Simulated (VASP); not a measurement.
Hf: elastic constants with PBEsol

Crystal: Hf.

```xyz
1
Lattice="-1.8050 1.8050 1.8050 1.8050 -1.8050 1.8050 1.8050 1.8050 -1.8050" Properties=species:S:1:pos:R:3 pbc="T T T"
Hf    0.0000    0.0000    0.0000
```

This isn't the form of Hf at room conditions, which is hcp.

```
Program                   : VASP 6.6.1
Task                      : elastic constants
Functional                : PBEsol
Potentials or basis       : VASP PAW PBE potentials, release 64 (Hf_pv)
Cutoff                    : 500 eV
k mesh                    : 7 × 7 × 7
Occupations               : fermi-dirac, width 0.05 eV
Spin                      : no spin polarisation
Dipole correction         : no
Ions in elastic constants : relaxed
Further INCAR settings    : ALGO = Normal; EDIFF = 1e-08; IBRION = 6; POTIM = 0.015; NSW = 1; ISIF = 3
```

| Property | Result |
| --- | --- |
| Elastic constants C11, C12, C44 | 94, 84, 54 GPa |
| Voigt bulk modulus | 87 GPa |

Elastic tensor in Voigt notation (GPa, in the Cartesian axes of the cell as first typed):
```
94 84 84  0  0  0
84 94 84  0  0  0
84 84 94  0  0  0
 0  0  0 54  0  0
 0  0  0  0 54  0
 0  0  0  0  0 54
```

Clamped-ion elastic tensor (GPa):
```
94 84 84  0  0  0
84 94 84  0  0  0
84 84 94  0  0  0
 0  0  0 54  0  0
 0  0  0  0 54  0
 0  0  0  0  0 54
```

Run time: 99 s on 1 thread of AMD EPYC 7R13 Processor (Zen 3), with other jobs on the host, peak memory 0.14 GiB.

Pressure term: the cell is under a tension of 8.4 GPa (a pressure of −8.4 GPa), the mean of the first three numbers on OUTCAR's first "in kB" line. With IBRION = 6, VASP's tables follow a convention in which the nine constants of the upper-left block (C11, C12, …, C33) lack the cell's pressure, while stability, moduli and sound speeds follow from the slopes of stress against strain, which include it. So 8.4 GPa was taken from those nine, and the others, such as C44, are unchanged. That makes C11 94 GPa in place of 102, and the Voigt bulk modulus 87 GPa in place of 96.

Caveat: the cell is under stress, which shifts elastic constants; the PAW data sets were made with another functional, which shifts forces and pressure a little.
